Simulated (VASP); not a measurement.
A run of VASP 6.6.1 is set up as follows.

The input INCAR:

```
PREC = Accurate
ENCUT = 450
EDIFF = 1E-7
ISMEAR = 0
SIGMA = 0.05
LREAL = F
LASPH = T
NELM = 120
ALGO = Normal
ISIF = 2
LWAVE = F
LCHARG = F
LDIPOL = T
IDIPOL = 3
DIPOL = 0.5 0.5 0.393
GGA = PE
IVDW = 12
IBRION = 2
NSW = 40
EDIFFG = -0.003
GGA_COMPAT = F
NELMIN = 4
NELMDL = -8
```

The input KPOINTS:

```
Automatic mesh
0
Gamma
  9 9 1
```

The input POSCAR:

```
WSe2
1.0
    3.2857533799      0.0000000000      0.0000000000
   -1.6428766900      2.8455458976      0.0000000000
    0.0000000000      0.0000000000     24.2374187520
W Se
2 4
Selective dynamics
Direct
    0.0000000000      0.0000000000      0.2551535546  F F T
    0.3333333333      0.6666666667      0.5315983108  F F T
    0.3333333333      0.6666666667      0.3245795504  F F T
    0.3333333333      0.6666666667      0.1856633351  F F F
    0.6666666667      1.3333333333      0.6010861187  F F T
    0.6666666667      1.3333333333      0.4621742107  F F T
```

Potentials or basis: VASP PAW PBE potentials, release 64 (W_sv, Se).

Command:

```bash
$ cat potpaw_PBE.64/W_sv/POTCAR potpaw_PBE.64/Se/POTCAR > POTCAR
$ mpirun -np 1 vasp_std > vasp.out
```

Problem. Estimate the energy gained by relaxing.

Solution. 3.1 meV/atom.

Problem. Predict the band gap on the k mesh.

Solution. 1.39 eV (least direct gap 1.60 eV).

Problem. What does it give for the dispersion energy per atom?

Solution. -0.403 eV.

The path:
```tsv
step	energy change (eV)	largest force on free atoms (eV/Å)	pressure (GPa)
1	0.0000	0.1408	-0.02
2	-0.0012	0.0799	-0.20
3	-0.0014	0.1089	-0.29
4	-0.0019	0.1068	-0.37
5	-0.0019	0.1055	-0.37
6	-0.0024	0.0521	-0.37
7	-0.0026	0.0688	-0.36
8	-0.0030	0.0772	-0.36
9	-0.0031	0.1110	-0.36
10	-0.0033	0.1094	-0.36
11	-0.0038	0.1057	-0.36
12	-0.0049	0.1059	-0.36
13	-0.0069	0.1080	-0.36
14	-0.0105	0.1135	-0.35
15	-0.0156	0.1303	-0.33
16	-0.0147	0.1940	-0.25
17	-0.0173	0.1510	-0.31
18	-0.0134	0.5077	0.23
19	-0.0183	0.1082	-0.15
20	-0.0183	0.0974	0.11
21	-0.0187	0.0324	-0.01
22	-0.0187	0.0392	-0.04
23	-0.0188	0.0212	-0.03
24	-0.0187	0.0540	-0.02
25	-0.0188	0.0032	-0.03
26	-0.0188	0.0033	-0.03
27	-0.0188	0.0026	-0.02
```

Caveat: the cell differs from its parent crystal (layers slid over each other); spin-orbit coupling is left out, which moves the levels of the heavy elements.

Timing: the PBE+D3(BJ) relaxation behind this (6 atoms in its input) took 38 min of wall time on one MPI rank of AMD EPYC 7R13. The host was shared, so the time is rough.
